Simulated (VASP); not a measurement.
Crystal: LiH.

```xyz
2
Lattice="0.0000 2.1451 2.1451 2.1451 0.0000 2.1451 2.1451 2.1451 0.0000" Properties=species:S:1:pos:R:3 pbc="T T T"
Li    0.0000    0.0000    0.0000
H     1.0726    1.0726    1.0726
```

Base run:

```yaml
Program: VASP 6.6.1
Functional: PBEsol
Potentials_or_basis: VASP PAW PBE potentials, release 64 (Li_sv, H)
Cutoff: 750 eV
k_mesh: 8 × 8 × 8
Occupations: gaussian, width 0.01 eV
Spin: no spin polarisation
```

Its results: band gap on the k mesh 3.97 eV (least direct gap 5.09 eV); pressure -0.7 GPa.

Problem. The run is repeated on the same cell with these changes: k mesh from 8 × 8 × 8 to 5 × 5 × 5. What comes out?

Solution. Band gap on the k mesh 4.65 eV (least direct gap 5.19 eV); pressure -0.7 GPa.

Caveats: some runs use coarse meshes; the structure was generated, so it needn't be the stable form of LiH; the PAW data sets were made with another functional, which shifts forces and pressure a little; an odd mesh through Γ misses points on the zone boundary, where band edges can lie (at least some runs).

Run times: of two timed runs behind this (PBEsol single point; inputs of 2 atoms), the shorter took 3.8 s of wall time and the longer 7.2 s, on one MPI rank of Intel Xeon Platinum 8259CL (Skylake/Cascade Lake). Launch command: `mpirun -np 1 vasp_std > vasp.out`. The hosts were shared with other jobs.
